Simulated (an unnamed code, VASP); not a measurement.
## Ti3Al in VASP and in the unnamed code

Contents of INCAR:

```
SYSTEM = Ti3Al
PREC = Accurate
ENCUT = 520
EDIFF = 1E-6
ISMEAR = 0
SIGMA = 0.1
LREAL = .FALSE.
LASPH = .TRUE.
NELM = 60
ALGO = Fast
ISIF = 2
LWAVE = .FALSE.
LCHARG = .TRUE.
GGA = PS
LELF = .TRUE.
LVHAR = .TRUE.
NBANDS = 49
```

File KPOINTS:

```
regular mesh
0
G
  9 9 8
  0 0 0
```

POSCAR

```
Ti3Al
1.0
    5.6871295772      0.0000000000      0.0000000000
   -2.8435647886      4.9251986885      0.0000000000
    0.0000000000      0.0000000000      4.6071798847
Ti Al
6 2
Direct
    0.8303365645      0.6606731289      0.2500000000
    0.1696634355      0.8303365645      0.7500000000
    0.3393268711      0.1696634355      0.2500000000
    0.1696634355      0.3393268711      0.7500000000
    0.8303365645      0.1696634355      0.2500000000
    0.6606731289      0.8303365645      0.7500000000
    0.3333333333      0.6666666667      0.2500000000
    0.6666666667      0.3333333333      0.7500000000
```

Input for the unnamed code:

```yaml
crystal:
  lattice:
    - [5.6871295772, 0.0, 0.0]
    - [-2.8435647886, 4.9251986885, 0.0]
    - [0.0, 0.0, 4.6071798847]
  atoms:
    - { symbol: Ti, position: [0.8303365645, 0.6606731289, 0.25] }
    - { symbol: Ti, position: [0.1696634355, 0.8303365645, 0.75] }
    - { symbol: Ti, position: [0.3393268711, 0.1696634355, 0.25] }
    - { symbol: Ti, position: [0.1696634355, 0.3393268711, 0.75] }
    - { symbol: Ti, position: [0.8303365645, 0.1696634355, 0.25] }
    - { symbol: Ti, position: [0.6606731289, 0.8303365645, 0.75] }
    - { symbol: Al, position: [0.3333333333, 0.6666666667, 0.25] }
    - { symbol: Al, position: [0.6666666667, 0.3333333333, 0.75] }
basis:
  ecutwfc: 600.0
kpoints:
  mp_grid: { grid: [9, 9, 8] }
hamiltonian:
  xc: pbesol
  pseudopotentials: { kind: paw, paw: { folder: soft_1 } }
scf:
  occupations: { method: gaussian, width: 0.1 }
output:
  forces: true
  stress: true
  eigenvalues: true
```

Alike in both runs: task single point; functional PBEsol; k mesh 9 × 9 × 8; occupations gaussian, width 0.1 eV; no spin polarisation.

```csv
,VASP,unnamed code
version,VASP 6.6.1,unnamed code
potentials or method,"VASP PAW PBE potentials, release 64 (Ti_sv, Al)","scalar-relativistic, plane waves, PAW"
plane-wave cutoff (eV),520,600
valence electrons in the cell,78,78
```

The unnamed code gave:

```
gap on the k mesh at the Fermi level (eV) : none
pressure (GPa)                            : 0.0
rms of the force components (eV/Å)        : 0.000
```

Q: Estimate VASP's values.

A: gap on the k mesh at the Fermi level (eV): none; pressure (GPa): 0.0; rms of the force components (eV/Å): 0.004.

VASP's potentials were made for PBE, not for PBEsol, and the unnamed code warns of the same on its side. Atom by atom the forces differ by 0.004 eV/Å (rms over components). A gap of «none» marks a metal or a gap that the smearing closes.

Cost of the runs:

|  | VASP | unnamed code |
| --- | --- | --- |
| wall time | not given | 6.9 s |
| run on | 1 core | 4 threads |
| processor | AMD EPYC 9R45 (Zen 5) | Intel Xeon 6975P-C (Granite Rapids) |
| launch command | `mpirun -np 1 vasp_std > vasp.out` | `dft run input.yaml --threads 4 --pin off --max-ram 10240MiB --backend cpu --events-out ev --progress --plain --runs-dir out` |

Each run was timed once on a host shared with other jobs, which can slow it. A run may also have computed things that aren't shown. The unnamed code was a development build.
